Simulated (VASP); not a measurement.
The system is Be3H.

```
Be H
1.0
     4.41461    0.00000    0.00000
    -2.20730    3.82316    0.00000
     0.00000    0.00000    3.58260
Be H
6 2
Cartesian
  -0.3783 1.2786 0.9343
  1.2892 2.8562 0.9343
  -0.9109 3.5115 0.9343
  3.1182 0.3116 2.6483
  0.9181 0.9669 2.6483
  2.5856 2.5446 2.6483
  0.0000 2.5488 0.1837
  2.2073 1.2744 3.3989
```

The cell was generated, and may not be a known phase.

| Quantity | Value |
| --- | --- |
| Program | VASP 6.6.1 |
| Task | relaxation of cell and atoms |
| Functional | PBE |
| Potentials or basis | VASP PAW PBE potentials, release 64 (Be, H_h) |
| Cutoff | 1230 eV |
| k mesh | 6 × 6 × 6 |
| Occupations | gaussian, width 0.1 eV |
| Spin | no spin polarisation |

At the start: pressure -0.0 GPa; volume 7.56 Å³/atom.

Task: Where does the relaxation end?

Result: Over 12 steps the energy falls by 4.1 meV/atom and the volume is 7.31 Å³/atom (-3.3 %); space group P-3 (No. 147, to 0.1 Å) before and after.

Step by step:
```csv
step,energy change (eV),largest force (eV/Å),pressure (GPa),volume (Å³)
1,0.0000,0.0825,0.00,60.47
2,-0.0021,0.0774,-0.12,60.46
3,-0.0070,0.0755,-0.45,60.46
4,-0.0108,0.1261,-1.08,60.45
5,-0.0118,0.1218,-1.06,60.41
6,-0.0147,0.1094,-1.01,60.27
7,-0.0196,0.0859,-0.91,60.00
8,-0.0263,0.0529,-0.67,59.47
9,-0.0261,0.1097,-0.05,58.40
10,-0.0286,0.0659,-0.39,58.94
11,-0.0306,0.0529,-0.22,58.81
12,-0.0329,0.0342,0.21,58.49
```

Final structure:
```xyz
8
Lattice="4.3481 0.0000 0.0000 -2.1741 3.7656 0.0000 0.0000 0.0000 3.5725" Properties=species:S:1:pos:R:3 pbc="T T T"
Be   -0.4803    1.2675    0.9278
Be    1.3166    2.7159    0.9278
Be   -0.8362    3.5478    0.9278
Be    3.0103    0.2178    2.6447
Be    0.8575    1.0497    2.6447
Be    2.6544    2.4981    2.6447
H     0.0000    2.5104    0.1323
H     2.1741    1.2552    3.4402
```

Timing: the PBE cell relaxation behind this (8 atoms in its input) took 6.2 min of wall time on one MPI rank of Intel Xeon 6975P-C (Granite Rapids). Launch command: `mpirun -np 1 vasp_std > vasp.out`. The host was shared, so the time is rough.
